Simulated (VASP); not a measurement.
# TaN (Fmmm) in VASP: further runs

Runs on TaN. Level: PBEsol. Tasks: single point.

All numbers are computed with VASP 6.6.1; they aren't measurements. Logs are shortened: lines on timing, memory, paths and dates and some standing lists are left out, and cuts for length are marked.

## (1) The cell of the first run

Symmetry: Fmmm, No. 69, orthorhombic system. The conventional cell has a = 3.922 Å, b = 4.358 Å, c = 4.794 Å, α = 90.00°, β = 90.00°, γ = 90.00°. Within 2.6 Å of Ta (site symmetry mmm) lie 6 N at 1.96 to 2.40 Å. Within 2.6 Å of N (site symmetry mmm) lie 6 Ta at 1.96 to 2.40 Å.

## (2) Single point, PBEsol (strain -0.1000 x Voigt [1, -1, 0, 0, 0, 0])

The input, INCAR:

```
ALGO     = Normal         # electronic algorithm
EDIFF    = 1E-7           # SCF threshold, eV
ENCUT    = 520            # plane-wave cutoff, eV
GGA      = PS             # functional
ISIF     = 2              # what is computed and relaxed
ISMEAR   = 0              # smearing method
LASPH    = T              # aspherical terms in the spheres
LCHARG   = T              # write CHGCAR
LELF     = T              # ELF
LREAL    = F              # projectors in reciprocal space
LVHAR    = T            
LWAVE    = F              # write WAVECAR
NBANDS   = 15             # bands
NELM     = 100            # most SCF steps
PREC     = Accurate       # precision mode
SIGMA    = 0.15           # smearing width, eV
```

The input, KPOINTS:

```
k-points
0
Gamma
  18 18 18
```

The input, POSCAR:

```
TaN
1.0
    0.0000000000      2.3969000000      2.1790000000
    1.9611000000      0.0000000000      2.1790000000
    1.9611000000      2.3969000000      0.0000000000
Ta N
1 1
Direct
    0.5000000000      0.5000000000      0.5000000000
    0.0000000000      0.0000000000      0.0000000000
```

Potentials or basis: VASP PAW PBE potentials, release 64 (Ta_pv, N).

Started as:

```sh
> cat potpaw_PBE.64/Ta_pv/POTCAR potpaw_PBE.64/N/POTCAR > POTCAR
> mpirun -np 1 vasp_std > vasp.out
```

OUTCAR:

```text
EDIFF = 1E-7
   ENCUT = 520
   GGA = PS
   ISIF = 2
   ISMEAR = 0
   LASPH = T
   LREAL = F
   NELM = 100
   PREC = Accurate

 ion  position               nearest neighbor table
   1  0.500  0.500  0.500-   2 1.96   2 1.96   2 2.18   2 2.18   2 2.40   2 2.40
   2  0.000  0.000  0.000-   1 1.96   1 1.96   1 2.18   1 2.18   1 2.40   1 2.40

  LATTYP: Found a face centered orthorhombic cell.
 ALAT       =     3.9222000000
 B/A-ratio  =     1.1111111111
 C/A-ratio  =     1.2222222222

  Lattice vectors:

 A1 = (   0.0000000000,   2.3969000000,  -2.1790000000)
 A2 = (   1.9611000000,   2.3969000000,   0.0000000000)
 A3 = (   1.9611000000,   0.0000000000,  -2.1790000000)

Analysis of symmetry for initial positions (statically):
=====================================================================
 Subroutine PRICEL returns:
 Original cell was already a primitive cell.

 Routine SETGRP: Setting up the symmetry group for a
 face centered orthorhombic supercell.

 Subroutine GETGRP returns: Found  8 space group operations
 (whereof  8 operations were pure point group operations)
 out of a pool of  8 trial point group operations.

The static configuration has the point symmetry D_2h.

Analysis of symmetry for dynamics (positions and initial velocities):
=====================================================================
 Subroutine PRICEL returns:
 Original cell was already a primitive cell.

 Routine SETGRP: Setting up the symmetry group for a
 face centered orthorhombic supercell.

 Subroutine GETGRP returns: Found  8 space group operations
 (whereof  8 operations were pure point group operations)
 out of a pool of  8 trial point group operations.

The dynamic configuration has the point symmetry D_2h.

 Subroutine INISYM returns: Found  8 space group operations
 (whereof  8 operations are pure point group operations),
 and found     1 'primitive' translations

----------------------------------------------------------------------------------------

                                     Primitive cell

  volume of cell :      20.4850

  direct lattice vectors                    reciprocal lattice vectors
     0.000000000  2.396900000  2.179000000    -0.254958952  0.208602779  0.229463056
     1.961100000  0.000000000  2.179000000     0.254958952 -0.208602779  0.229463056
     1.961100000  2.396900000  0.000000000     0.254958952  0.208602779 -0.229463056

  length of vectors
     3.239316380  2.931544680  3.096940881     0.401462925  0.401462925  0.401462925

  position of ions in fractional coordinates (direct lattice)
     0.500000000  0.500000000  0.500000000
     0.000000000  0.000000000  0.000000000

  ion indices of the primitive-cell ions
   primitive index   ion index
                 1           1
                 2           2

----------------------------------------------------------------------------------------

 KPOINTS: k-points

Automatic generation of k-mesh.
 Grid dimensions read from file:
 generate k-points for:   18   18   18

 Generating k-lattice:

  Cartesian coordinates                     Fractional coordinates (reciprocal lattice)
    -0.014164386  0.011589043  0.012747948     0.055555556  0.000000000  0.000000000
     0.014164386 -0.011589043  0.012747948     0.000000000  0.055555556 -0.000000000
     0.014164386  0.011589043 -0.012747948     0.000000000 -0.000000000  0.055555556

  Length of vectors
     0.022303496  0.022303496  0.022303496

  Shift w.r.t. Gamma in fractional coordinates (k-lattice)
     0.000000000  0.000000000  0.000000000

 Subroutine IBZKPT returns following result:
 ===========================================

 Found    865 irreducible k-points:

 Following reciprocal coordinates:
            Coordinates               Weight
  0.000000  0.000000  0.000000      1.000000
  0.055556 -0.000000  0.000000      8.000000
  0.111111 -0.000000  0.000000      8.000000
  0.166667  0.000000  0.000000      8.000000
  0.222222  0.000000  0.000000      8.000000
  0.277778  0.000000  0.000000      8.000000
[... 16 lines left out ...]
 -0.277778  0.055556 -0.000000      8.000000
 -0.222222  0.055556  0.000000      8.000000
 [... further k-points ...]
   k-points           NKPTS =    865   k-points in BZ     NKDIM =    865   number of bands    NBANDS=     15
   number of dos      NEDOS =    301   number of ions     NIONS =      2
   total plane-waves  NPLWV =  13824
   dimension x,y,z NGX =    24 NGY =   24 NGZ =   24
   dimension x,y,z NGXF=    48 NGYF=   48 NGZF=   48
   ions per type =               1   1
   NGX,Y,Z   is equivalent  to a cutoff of  12.32, 13.61, 12.88 a.u.
   NGXF,Y,Z  is equivalent  to a cutoff of  24.63, 27.22, 25.77 a.u.
 SYSTEM =  unknown system
   PREC   = accura    normal or accurate (medium, high low for compatibility)
   ISTART =      0    job   : 0-new  1-cont  2-samecut
   ICHARG =      2    charge: 1-file 2-atom 10-const
   ISPIN  =      1    spin polarized calculation?
[... 58 lines left out ...]
 Fermi energy:         9.6700647387

 k-point     1 :       0.0000    0.0000    0.0000
  band No.  band energies     occupation
      1     -25.8039      2.00000
      2     -25.7560      2.00000
      3     -25.6976      2.00000
      4      -9.4610      2.00000
      5       5.4519      2.00000
      6       5.6862      2.00000
      7       6.4268      2.00000
      8       6.6187      2.00000
      9       7.2476      2.00000
     10       7.8410      2.00000
     11       9.0115      2.00000
     12       9.7276      0.58729
     13      15.0916      0.00000
     14      19.5672      0.00000
     15      22.4200      0.00000

 k-point     2 :       0.0556   -0.0000    0.0000
  band No.  band energies     occupation
      1     -25.8244      2.00000
      2     -25.7644      2.00000
      3     -25.7099      2.00000
      4      -9.3719      2.00000
      5       5.0353      2.00000
      6       5.2399      2.00000
      7       6.1525      2.00000
      8       6.8915      2.00000
      9       7.5943      2.00000
     10       8.0583      2.00000
     11       9.0576      2.00000
     12      10.0820      0.00010
     13      15.3353      0.00000
     14      19.8165      0.00000
     15      22.4197      0.00000

 k-point     3 :       0.1111   -0.0000    0.0000
  band No.  band energies     occupation
      1     -25.9091      2.00000
      2     -25.7793      2.00000
      3     -25.7274      2.00000
      4      -9.1124      2.00000
      5       4.1951      2.00000
      6       4.5159      2.00000
      7       5.4357      2.00000
      8       7.4207      2.00000
      9       8.0248      2.00000
     10       8.7000      2.00000
     11       9.2464      1.99994
     12      10.9489      0.00000
     13      15.9922      0.00000
     14      20.5087      0.00000
     15      22.4191      0.00000

 k-point     4 :       0.1667    0.0000    0.0000
  band No.  band energies     occupation
      1     -26.0554      2.00000
      2     -25.8001      2.00000
      3     -25.7359      2.00000
      4      -8.7049      2.00000
      5       3.2526      2.00000
      6       3.7990      2.00000
      7       4.5864      2.00000
      8       8.0489      2.00000
      9       8.4355      2.00000
     10       9.2017      1.99999
     11       9.9102      0.02357
     12      12.0547      0.00000
     13      16.8937      0.00000
     14      21.4550      0.00000
     15      22.4180      0.00000
[... 307 lines left out ...]
 k-point    22 :      -0.3333    0.0556    0.0000
  band No.  band energies     occupation
      1     -26.6217      2.00000
      2     -25.9143      2.00000
      3     -25.7546      2.00000
      4      -6.7032      2.00000
      5       0.2678      2.00000
      6       1.9581      2.00000
      7       2.2291      2.00000
      8       9.7493      0.45508
      9      10.8916      0.00000
     10      11.7898      0.00000
     11      13.4153      0.00000
     12      14.7022      0.00000
     13      18.3888      0.00000
     14      22.3920      0.00000
     15      22.8901      0.00000

 k-point    23 :      -0.2778    0.0556   -0.0000
  band No.  band energies     occupation
      1     -26.4646      2.00000
      2     -25.8853      2.00000
      3     -25.7576      2.00000
      4      -7.2961      2.00000
      5       1.0829      2.00000
      6       2.3848      2.00000
      7       2.6834      2.00000
      8       9.3047      1.99943
      9       9.9842      0.00306
     10      10.9108      0.00000
     11      12.7050      0.00000
     12      13.7398      0.00000
     13      18.9000      0.00000
     14      22.3543      0.00000
     15      22.6580      0.00000

 k-point    24 :      -0.2222    0.0556    0.0000
  band No.  band energies     occupation
      1     -26.2880      2.00000
      2     -25.8507      2.00000
      3     -25.7597      2.00000
      4      -7.8963      2.00000
      5       1.9583      2.00000
      6       2.9615      2.00000
      7       3.2601      2.00000
      8       8.9613      2.00000
      9       9.1869      1.99999
     10      10.0667      0.00018
     11      11.8147      0.00000
     12      12.6062      0.00000
     13      18.6524      0.00000
     14      22.3772      0.00000
     15      22.5838      0.00000

 [... further k-points ...]
[... 5 lines left out ...]
  --------------------------------------------------------------------------------------
  -------------------------------------------------------------------------------------
  Total       15.3553633     -1.5108806      0.6836374      0.0000000      0.0000000      0.0000000
  in kB     1200.9745340   -118.1690742     53.4686833      0.0000000      0.0000000      0.0000000
  external PRESSURE =     378.7580477 kB  Pullay stress =       0.0000000 kB

 VOLUME and BASIS-vectors are now :
 -----------------------------------------------------------------------------
  energy-cutoff  :      520.00
  volume of cell :       20.49
      direct lattice vectors                 reciprocal lattice vectors
     0.000000000  2.396900000  2.179000000    -0.254958952  0.208602779  0.229463056
     1.961100000  0.000000000  2.179000000     0.254958952 -0.208602779  0.229463056
     1.961100000  2.396900000  0.000000000     0.254958952  0.208602779 -0.229463056

 POSITION                                       TOTAL-FORCE (eV/Angst)
 -----------------------------------------------------------------------------------
      1.96110      2.39690      2.17900         0.000000     -0.000000     -0.000000
      0.00000      0.00000      0.00000         0.000000      0.000000      0.000000
 -----------------------------------------------------------------------------------
    total drift:                                0.000000     -0.000000     -0.000000

  FREE ENERGIE OF THE ION-ELECTRON SYSTEM (eV)
  ---------------------------------------------------
  free  energy   TOTEN  =       -22.3466273329 eV

  energy  without entropy=      -22.3373381880  energy(sigma->0) =      -22.34198276
```

Wall time 2.6 min (1 thread of Intel Xeon Platinum 8488C (Sapphire Rapids), shared host); peak memory 0.37 GiB.

Results:

```yaml
Free_energy: -22.3466 eV
Pressure: 37.9 GPa
Band_gap_on_the_k_mesh: zero (bands 8 and 9 overlap by 4.19 eV)
```

Stress tensor (GPa, compression positive):
```
120.10   0.00   0.00
  0.00 -11.82   0.00
  0.00   0.00   5.35
```

Levels at points of the mesh, in eV from the Fermi level:
```csv
k point,band 6,band 7,band 8,band 9,band 10,band 11
"(0.00, 0.00, 0.00)",-3.98,-3.24,-3.05,-2.42,-1.83,-0.66
"(0.50, 0.00, 0.00)",-8.14,-8.06,1.52,3.09,3.25,3.73
"(0.50, 0.50, 0.00)",-5.30,-4.86,-3.77,0.78,2.35,5.03
"(0.50, 0.00, 0.50)",-5.46,-4.49,-3.56,1.59,3.35,4.02
"(0.00, 0.50, 0.50)",-5.17,-5.10,-5.01,2.27,2.81,4.63
```

Caveat: the cell differs from its parent crystal (strain -0.1000 x Voigt [1, -1, 0, 0, 0, 0]); the stress differs along the axes, from -12 to 120 GPa; the PAW data sets were made with another functional, which shifts forces and pressure a little; spin-orbit coupling is left out, which moves the levels of the heavy elements.

## (3) Single point, PBEsol (strain +0.0875 x Voigt [1, -1, 0, 0, 0, 0])

The input, INCAR:

```
SYSTEM = TaN
PREC = Accurate ; ENCUT = 520
EDIFF = 1E-6 ; ISMEAR = 0
SIGMA = 0.15 ; LREAL = .FALSE.
LASPH = .TRUE. ; NELM = 100
ALGO = Normal ; ISIF = 2
LWAVE = .FALSE. ; LCHARG = .FALSE.
GGA = PS ; NBANDS = 15
```

The input, KPOINTS:

```
Automatic mesh
0
G
  18 18 18
  0 0 0
```

The input, POSCAR:

```
TaN
1.0
    0.0000000000      1.9883375000      2.1790000000
    2.3696625000      0.0000000000      2.1790000000
    2.3696625000      1.9883375000      0.0000000000
Ta N
1 1
Direct
    0.5000000000      0.5000000000      0.5000000000
    0.0000000000      0.0000000000      0.0000000000
```

Potentials or basis: VASP PAW PBE potentials, release 64 (Ta_pv, N).

Started as:

```sh
> cat potpaw_PBE.64/Ta_pv/POTCAR potpaw_PBE.64/N/POTCAR > POTCAR
> mpirun -np 1 vasp_std > vasp.out
```

Run time: 2.4 min. Hardware: 1 thread of Intel Xeon Platinum 8488C (Sapphire Rapids), shared host; peak memory 0.37 GiB.

Results (log left out):

- Free energy: -22.5576 eV
- Pressure: 30.2 GPa
- Band gap on the k mesh: zero (bands 8 and 9 overlap by 3.88 eV)

Stress tensor (GPa, compression positive):
```
-13.24   0.00   0.00
  0.00  98.97   0.00
  0.00   0.00   5.00
```

Levels at points of the mesh, in eV from the Fermi level:
| k point | band 4 | band 5 | band 6 | band 7 | band 8 | band 9 | band 10 | band 11 | band 12 | band 13 |
| --- | --- | --- | --- | --- | --- | --- | --- | --- | --- | --- |
| (0.00, 0.00, 0.00) | -19.10 | -4.18 | -3.95 | -3.20 | -3.13 | -2.11 | -1.91 | -0.88 | 0.11 | 4.79 |
| (0.50, 0.00, 0.00) | -15.52 | -10.63 | -8.06 | -7.99 | 1.56 | 2.86 | 3.07 | 3.77 | 5.74 | 9.01 |
| (0.50, 0.50, 0.00) | -17.92 | -6.65 | -5.39 | -4.86 | -3.94 | 1.00 | 2.53 | 4.88 | 6.22 | 8.35 |
| (0.50, 0.00, 0.50) | -17.87 | -5.78 | -5.36 | -5.13 | -4.96 | 2.24 | 2.95 | 4.51 | 5.68 | 8.74 |
| (0.00, 0.50, 0.50) | -18.00 | -7.38 | -5.48 | -4.49 | -3.75 | 1.72 | 3.36 | 4.03 | 5.00 | 8.01 |

Caveat: the cell differs from its parent crystal (strain +0.0875 x Voigt [1, -1, 0, 0, 0, 0]); the stress differs along the axes, from -13 to 99 GPa; the PAW data sets were made with another functional, which shifts forces and pressure a little; spin-orbit coupling is left out, which moves the levels of the heavy elements.

## (4) Single point, PBEsol (strain +0.0375 x Voigt [1, -1, 0, 0, 0, 0])

The input, INCAR:

```
  PREC = Accurate
  ENCUT = 520
  EDIFF = 1E-6
  ISMEAR = 0
  SIGMA = 0.15
  LREAL = F
  LASPH = T
  NELM = 100
  ALGO = Normal
  ISIF = 2
  LWAVE = F
  LCHARG = F
  GGA = PS
  NBANDS = 15
```

The input, KPOINTS:

```
Automatic mesh
0
Gamma
  18 18 18
```

The input, POSCAR:

```
TaN
1.0
    0.0000000000      2.0972875000      2.1790000000
    2.2607125000      0.0000000000      2.1790000000
    2.2607125000      2.0972875000      0.0000000000
Ta N
1 1
Direct
    0.5000000000      0.5000000000      0.5000000000
    0.0000000000      0.0000000000      0.0000000000
```

Started as:

```sh
> cat potpaw_PBE.64/Ta_pv/POTCAR potpaw_PBE.64/N/POTCAR > POTCAR
> mpirun -np 1 vasp_std > vasp.out
```

Run time: 2.4 min. Hardware: 1 thread of Intel Xeon Platinum 8488C (Sapphire Rapids), shared host; peak memory 0.37 GiB.

It converged, with:

```
Free energy            : -23.0890 eV
Pressure               : 10.0 GPa
Band gap on the k mesh : zero (bands 8 and 9 overlap by 3.91 eV)
```

Stress tensor (GPa, compression positive):
```
-11.86   0.00   0.00
  0.00  36.75   0.00
  0.00   0.00   5.15
```

Levels at points of the mesh, in eV from the Fermi level:
| k point | band 6 | band 7 | band 8 | band 9 | band 10 | band 11 |
| --- | --- | --- | --- | --- | --- | --- |
| (0.00, 0.00, 0.00) | -3.88 | -3.65 | -2.64 | -2.15 | -1.69 | -0.78 |
| (0.50, 0.00, 0.00) | -7.84 | -7.81 | 1.75 | 2.21 | 2.40 | 3.87 |
| (0.50, 0.50, 0.00) | -5.63 | -4.80 | -4.45 | 1.86 | 3.21 | 4.24 |
| (0.50, 0.00, 0.50) | -5.74 | -4.92 | -4.79 | 2.19 | 3.43 | 4.03 |
| (0.00, 0.50, 0.50) | -5.61 | -4.58 | -4.35 | 2.08 | 3.50 | 3.93 |

Caveat: the cell differs from its parent crystal (strain +0.0375 x Voigt [1, -1, 0, 0, 0, 0]); the stress differs along the axes, from -12 to 37 GPa; the PAW data sets were made with another functional, which shifts forces and pressure a little; spin-orbit coupling is left out, which moves the levels of the heavy elements.

## (5) Overview

| cell | gap on the mesh (eV) | pressure (GPa) |
| --- | --- | --- |
| a = 3.239, b = 2.932, c = 3.097 Å, angles 64.9, 55.1, 60.0°, 2 atoms | none | 37.9 |
| a = 2.950, b = 3.219, c = 3.093 Å, angles 55.7, 64.3, 60.0°, 2 atoms | none | 30.2 |
| a = 3.024, b = 3.140, c = 3.084 Å, angles 58.1, 61.9, 60.0°, 2 atoms | none | 10.0 |

Alike in all rows: task single point; level PBEsol; potentials or basis VASP PAW PBE potentials, release 64 (Ta_pv, N); no spin polarisation; k mesh 18 × 18 × 18; cutoff (eV) 520; smearing gaussian 0.15 eV.

Caveats: the PAW data sets were made with another functional, which shifts forces and pressure a little; spin-orbit coupling is left out, which moves the levels of the heavy elements; the stress differs along the axes, from -12 to 120 GPa (at least some runs); the stress differs along the axes, from -13 to 99 GPa (at least some runs); the stress differs along the axes, from -12 to 37 GPa (at least some runs).

Absolute energies hang on the potentials; compare differences alone.
